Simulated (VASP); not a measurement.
# Cu in VASP: single point with PBEsol+D3(BJ)

Aim: the single point of Cu with PBEsol+D3(BJ).

Everything below comes from runs of VASP 6.6.1. Logs are shortened: lines on timing, memory, paths and dates and some standing lists are left out, and cuts for length are marked.

**1. The cell of the first run**

The cell holds a slab with vacuum, 3 atoms: a = 2.459 Å, b = 2.459 Å, c = 20.953 Å, α = 90.00°, β = 90.00°, γ = 120.00°.

**2. Single point, PBEsol+D3(BJ)**

Input file INCAR:

```
PREC = Accurate
ENCUT = 520
EDIFF = 1E-6
ISMEAR = 1
SIGMA = 0.1
LREAL = False
LASPH = True
NELM = 120
ALGO = Normal
ISIF = 2
LWAVE = False
LCHARG = True
LDIPOL = True
IDIPOL = 3
DIPOL = 0.5 0.5 0.432
GGA = PS
IVDW = 12
LELF = True
LVHAR = True
LVACPOTAV = True
NBANDS = 24
GGA_COMPAT = False
NELMDL = -8
```

Input file KPOINTS:

```
Automatic mesh
0
Gamma
  15 15 1
```

Input file POSCAR:

```
Cu
1.0
    2.4585559945      0.0000000000      0.0000000000
   -1.2292779972      2.1291719478      0.0000000000
    0.0000000000      0.0000000000     20.9531127772
Cu
3
Direct
    0.0000000000      0.0000000000      0.3340792404
    0.6666666667      0.3333333333      0.4317466206
    0.3333333333      0.6666666667      0.5289579143
```

Potentials or basis: VASP PAW PBE potentials, release 64 (Cu).

Command:

```sh
> cat potpaw_PBE.64/Cu/POTCAR > POTCAR
> mpirun -np 1 vasp_std > vasp.out
```

OUTCAR:

```text
PREC = Accurate
   ENCUT = 520
   EDIFF = 1E-6
   ISMEAR = 1
   LREAL = False
   LASPH = True
   NELM = 120
   ISIF = 2
   GGA = PS
   IVDW = 12
   NELMDL = -8
 IVDW          = 12

 ion  position               nearest neighbor table
   1  0.000  0.000  0.334-   2 2.49   2 2.49   2 2.49
   2  0.667  0.333  0.432-   3 2.48   3 2.48   3 2.48   1 2.49   1 2.49   1 2.49
   3  0.333  0.667  0.529-   2 2.48   2 2.48   2 2.48

  LATTYP: Found a hexagonal cell.
 ALAT       =     2.4585559945
 C/A-ratio  =     8.5225281930

  Lattice vectors:

 A1 = (   2.4585559945,   0.0000000000,   0.0000000000)
 A2 = (  -1.2292779972,   2.1291719478,   0.0000000000)
 A3 = (   0.0000000000,   0.0000000000,  20.9531127772)

Analysis of symmetry for initial positions (statically):
=====================================================================
 Subroutine PRICEL returns:
 Original cell was already a primitive cell.

 Routine SETGRP: Setting up the symmetry group for a
 hexagonal supercell.

 Subroutine GETGRP returns: Found  6 space group operations
 (whereof  6 operations were pure point group operations)
 out of a pool of 24 trial point group operations.

The static configuration has the point symmetry C_3v.

Analysis of symmetry for dynamics (positions and initial velocities):
=====================================================================
 Subroutine PRICEL returns:
 Original cell was already a primitive cell.

 Routine SETGRP: Setting up the symmetry group for a
 hexagonal supercell.

 Subroutine GETGRP returns: Found  6 space group operations
 (whereof  6 operations were pure point group operations)
 out of a pool of 24 trial point group operations.

The dynamic configuration has the point symmetry C_3v.

 Subroutine INISYM returns: Found  6 space group operations
 (whereof  6 operations are pure point group operations),
 and found     1 'primitive' translations

----------------------------------------------------------------------------------------

                                     Primitive cell

  volume of cell :     109.6830

  direct lattice vectors                    reciprocal lattice vectors
     2.458555995  0.000000000  0.000000000     0.406742821  0.234833077  0.000000000
    -1.229277997  2.129171948  0.000000000     0.000000000  0.469666154  0.000000000
     0.000000000  0.000000000 20.953112777     0.000000000  0.000000000  0.047725606

  length of vectors
     2.458555995  2.458555994 20.953112777     0.469666154  0.469666154  0.047725606

  position of ions in fractional coordinates (direct lattice)
     0.000000000  0.000000000  0.334079240
     0.666666667  0.333333333  0.431746621
     0.333333333  0.666666667  0.528957914

  ion indices of the primitive-cell ions
   primitive index   ion index
                 1           1
                 2           2
                 3           3

----------------------------------------------------------------------------------------

 KPOINTS: Automatic mesh

Automatic generation of k-mesh.
 Grid dimensions read from file:
 generate k-points for:   15   15    1

 Generating k-lattice:

  Cartesian coordinates                     Fractional coordinates (reciprocal lattice)
     0.027116188  0.015655538  0.000000000     0.066666667 -0.000000000  0.000000000
     0.000000000  0.031311077  0.000000000     0.000000000  0.066666667  0.000000000
     0.000000000  0.000000000  0.047725606     0.000000000  0.000000000  1.000000000

  Length of vectors
     0.031311077  0.031311077  0.047725606

  Shift w.r.t. Gamma in fractional coordinates (k-lattice)
     0.000000000  0.000000000  0.000000000

 Subroutine IBZKPT returns following result:
 ===========================================

 Found     27 irreducible k-points:

 Following reciprocal coordinates:
            Coordinates               Weight
  0.000000  0.000000  0.000000      1.000000
  0.066667 -0.000000  0.000000      6.000000
  0.133333  0.000000  0.000000      6.000000
  0.200000 -0.000000  0.000000      6.000000
  0.266667  0.000000  0.000000      6.000000
  0.333333  0.000000  0.000000      6.000000
[... 16 lines left out ...]
  0.333333  0.200000  0.000000     12.000000
  0.400000  0.200000  0.000000      6.000000
 [... further k-points ...]
   k-points           NKPTS =     27   k-points in BZ     NKDIM =     27   number of bands    NBANDS=     24
   number of dos      NEDOS =    301   number of ions     NIONS =      3
   total plane-waves  NPLWV =  51840
   dimension x,y,z NGX =    18 NGY =   18 NGZ =  160
   dimension x,y,z NGXF=    36 NGYF=   36 NGZF=  320
   ions per type =               3
   NGX,Y,Z   is equivalent  to a cutoff of  12.17, 12.17, 12.69 a.u.
   NGXF,Y,Z  is equivalent  to a cutoff of  24.34, 24.34, 25.39 a.u.
 SYSTEM =  unknown system
   PREC   = accura    normal or accurate (medium, high low for compatibility)
   ISTART =      0    job   : 0-new  1-cont  2-samecut
   ICHARG =      2    charge: 1-file 2-atom 10-const
   ISPIN  =      1    spin polarized calculation?
   LNONCOLLINEAR =      F non collinear calculations
   LSORBIT =      F    spin-orbit coupling
   LASPH  =      T    aspherical Exc in radial PAW
   ENCUT  =  520.0 eV  38.22 Ry    6.18 a.u.   4.57  4.57 38.96*2*pi/ulx,y,z
   NELM   =    120;   NELMIN=  2; NELMDL= -8     # of ELM steps
   EDIFF  = 0.1E-05   stopping-criterion for ELM
   LREAL  =      F    real-space projection
   EDIFFG = 0.1E-04   stopping-criterion for IOM
   NSW    =      0    number of steps for IOM
   IBRION =     -1    ionic relax: 0-MD 1-quasi-New 2-CG
   NFREE  =      0    steps in history (QN), initial steepest desc. (CG)
   ISIF   =      2    stress and relaxation
   ISYM   =      2    0-nonsym 1-usesym 2-fastsym
   POTIM  = 0.5000    time-step for ionic-motion
   TEBEG  =    0.0;   TEEND  =   0.0 temperature during run
   PSTRESS=    0.0 pullay stress
   NELECT =      33.0000    total number of electrons
   NUPDOWN=      -1.0000    fix difference up-down
   EMIN   =  10.00;   EMAX   =-10.00  energy-range for DOS
   EFERMI =   0.00;   METHOD = LEGACY
   ISMEAR =     1;   SIGMA  =   0.10  broadening in eV -4-tet -1-fermi 0-gaus
   EFERMI_NEDOS =   21; number of points for ismear=-14 and -15
   IALGO  =     38    algorithm
   IMIX   =      4    mixing-type and parameters
     AMIX     =   0.40;   BMIX     =  1.00
     AMIX_MAG =   1.60;   BMIX_MAG =  1.00
  volume/ion in A,a.u.               =      36.56       246.73
  Fermi-wavevector in a.u.,A,eV,Ry     =   1.096982  2.072996 16.372850  1.203371
  Thomas-Fermi vector in A             =   2.233334
   LORBIT       =      0    0 simple, 1 ext, 2 COOP (PROOUT), +10 PAW based schemes
   GGA     = PS    functional components
   LHFCALC =     F    Hartree Fock is set to
   AEXX    =    0.0000 exact exchange contribution
   IVDW    =    12    specifies the selected vdW correction
   LEPSILON=     F    determine dielectric tensor
   LRPA    =     F    only Hartree local field effects (RPA)
 non-spin polarized calculation
 Methfessel and Paxton  Order N= 1 SIGMA  =   0.10
  energy-cutoff  :      520.00
  volume of cell :      109.68
 maximum number of plane-waves:      2990
   NGX =  9   NGY =  9   NGZ = 77

 dipolmoment           0.000000      0.000000      0.000123 electrons x Angstroem

 number of electron      32.9999991 magnetization

 dipolmoment           0.000000      0.000000     -0.000105 electrons x Angstroem

 Free energy of the ion-electron system (eV)
  ---------------------------------------------------
  ext. energy  EPLUGINS =         0.00000000
  ---------------------------------------------------
  free energy    TOTEN  =       -11.85978544 eV

  energy without entropy =      -11.85956022  energy(sigma->0) =      -11.85971036

 E-fermi :  -0.8788     XC(G=0):  -4.8407

 val. band max:       -0.8904965292   @ k =   0.0667  -0.0000   0.0000
 cond. band min:      -0.8049372098   @ k =   0.1333   0.1333   0.0000
 fundamental gap:      0.0855593194
 Fermi energy:        -0.8787886340

 k-point     1 :       0.0000    0.0000    0.0000
  band No.  band energies     occupation
      1     -10.2686      2.00000
      2      -8.1933      2.00000
      3      -6.6756      2.00000
      4      -4.2847      2.00000
      5      -4.1727      2.00000
      6      -4.1459      2.00000
[... 16 lines left out ...]
     23       5.9510      0.00000
     24       6.2012      0.00000

 k-point     2 :       0.0667   -0.0000    0.0000
  band No.  band energies     occupation
      1     -10.1150      2.00000
      2      -8.0489      2.00000
      3      -6.5559      2.00000
      4      -4.2909      2.00000
      5      -4.2761      2.00000
      6      -4.1584      2.00000
[... 16 lines left out ...]
     23       6.0984      0.00000
     24       6.3280      0.00000

 k-point     3 :       0.1333    0.0000    0.0000
  band No.  band energies     occupation
      1      -9.6634      2.00000
      2      -7.6341      2.00000
      3      -6.2229      2.00000
      4      -4.4803      2.00000
      5      -4.3228      2.00000
      6      -4.2524      2.00000
[... 16 lines left out ...]
     23       6.5400      0.00000
     24       6.7132      0.00000
[... 514 lines left out ...]
 k-point    23 :       0.3333    0.2000    0.0000
  band No.  band energies     occupation
      1      -5.7162      2.00000
      2      -5.5673      2.00000
      3      -5.2486      2.00000
      4      -4.9922      2.00000
      5      -4.6736      2.00000
      6      -4.4638      2.00000
[... 16 lines left out ...]
     23       9.1997      0.00000
     24      10.0651      0.00000

 k-point    24 :       0.4000    0.2000    0.0000
  band No.  band energies     occupation
      1      -5.6484      2.00000
      2      -5.5299      2.00000
      3      -5.2527      2.00000
      4      -5.0322      2.00000
      5      -4.6869      2.00000
      6      -4.4251      2.00000
[... 16 lines left out ...]
     23       9.4480      0.00000
     24       9.7949      0.00000

 [... further k-points ...]

------------------------ aborting loop because EDIFF is reached ----------------------------------------

 Edisp (eV)   -1.02671

 E8    (eV) :    -0.6926

  FORCE on cell =-STRESS in cart. coord.  units (eV):
  Direction    XX          YY          ZZ          XY          YZ          ZX
  --------------------------------------------------------------------------------------
  -------------------------------------------------------------------------------------
  Total      -0.16403    -0.16403     0.20613    -0.00000    -0.00000    -0.00000
  in kB      -2.39611    -2.39611     3.01099    -0.00000    -0.00000    -0.00000
  external pressure =       -0.59 kB  Pullay stress =        0.00 kB

 VOLUME and BASIS-vectors are now :
 -----------------------------------------------------------------------------
  energy-cutoff  :      520.00
  volume of cell :      109.68
      direct lattice vectors                 reciprocal lattice vectors
     2.458555995  0.000000000  0.000000000     0.406742821  0.234833077  0.000000000
    -1.229277997  2.129171948  0.000000000     0.000000000  0.469666154  0.000000000
     0.000000000  0.000000000 20.953112777     0.000000000  0.000000000  0.047725606

 POSITION                                       TOTAL-FORCE (eV/Angst)
 -----------------------------------------------------------------------------------
      0.00000      0.00000      7.00000         0.000000     -0.000000     -0.033344
      1.22928      0.70972      9.04644         0.000000      0.000000     -0.046277
     -0.00000      1.41945     11.08331         0.000000      0.000000      0.079621
 -----------------------------------------------------------------------------------
    total drift:                                0.000000      0.000000     -0.002032

  FREE ENERGIE OF THE ION-ELECTRON SYSTEM (eV)
  ---------------------------------------------------
  free  energy   TOTEN  =       -12.8864955495 eV

  energy  without entropy=      -12.8862703380  energy(sigma->0) =      -12.88642048

 vacuum level on the upper side and lower side of the slab         4.038         4.042
```

Wall time 1.8 min (1 thread of Intel Xeon 8481C, shared host); peak memory 0.25 GiB.

What came out:

| Quantity | Value |
| --- | --- |
| Free energy | -12.8865 eV |
| Largest force | 0.080 eV/Å |
| Band gap on the k mesh | zero (an odd number of electrons rules out a gap without spin polarisation) |
| Dispersion energy per atom | -0.342 eV |

Forces in eV/Å, atoms in the order of the input:
```
Cu   0.000  0.000 -0.033
Cu   0.000  0.000 -0.046
Cu   0.000  0.000  0.080
```

Caveat: the PAW data sets were made with another functional, which shifts forces and pressure a little.

The gap in the log of VASP goes by the Fermi energy; the results here count the filled bands.